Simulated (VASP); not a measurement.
Write the native input for VASP 6.6.1 that does the following.

```
Task                   : single point
Functional             : PBE
Potentials or basis    : VASP PAW PBE potentials, release 64 (Zr_sv, Ti_sv, B)
Cutoff                 : 500 eV
k mesh                 : 6 × 6 × 2
Occupations            : gaussian, width 0.1 eV
Spin                   : no spin polarisation
Dipole correction      : no
Further INCAR settings : ALGO = Normal; EDIFF = 1e-06; NBANDS = 32
```

The structure of ZrTi2B3 lies in POSCAR:

```
ZrTi2B3
1.0
    3.3539951786      0.0000000000      0.0000000000
   -1.6769975893      2.9046450288      0.0000000000
    0.0000000000      0.0000000000      7.7774838450
Zr Ti B
1 2 3
Direct
    0.0000000000      0.0000000000      0.0000000000
    0.3333333333      0.6666666667      0.6568293687
    0.6666666667      0.3333333333      0.3431706313
    0.3333333333      0.6666666667      0.1868919929
    0.6666666667      0.3333333333      0.8131080071
    0.0000000000      0.0000000000      0.5000000000
```

The cell was generated, and may not be a known phase.

These files were run (other wordings do the same):

INCAR

```
PREC = Accurate ; ENCUT = 500
EDIFF = 1E-6 ; ISMEAR = 0
SIGMA = 0.1 ; LREAL = F
LASPH = T ; NELM = 120
ALGO = Normal ; ISIF = 2
LWAVE = F ; LCHARG = F
GGA = PE ; NBANDS = 32
GGA_COMPAT = F
```

KPOINTS

```
regular mesh
0
Gamma
  6 6 2
```

Potentials or basis: VASP PAW PBE potentials, release 64 (Zr_sv, Ti_sv, B).

Command:

```sh
$ cat potpaw_PBE.64/Zr_sv/POTCAR potpaw_PBE.64/Ti_sv/POTCAR potpaw_PBE.64/B/POTCAR > POTCAR
$ mpirun -np 1 vasp_std > vasp.out
```

It gave:

| Item | Value |
| --- | --- |
| Pressure | 0.2 GPa |
| Largest force | 0.027 eV/Å |
| Band gap on the k mesh | zero (an odd number of electrons rules out a gap without spin polarisation) |

Caveat: the k points lie up to 0.40 Å⁻¹ apart, too coarse for converged energies and pressures of a metal; an odd number of electrons without spin polarisation forces a metal; a magnetic or distorted state may lie lower.

Wall time 29 s on 1 thread of Intel Xeon 8481C (shared host), peak memory 0.19 GiB.
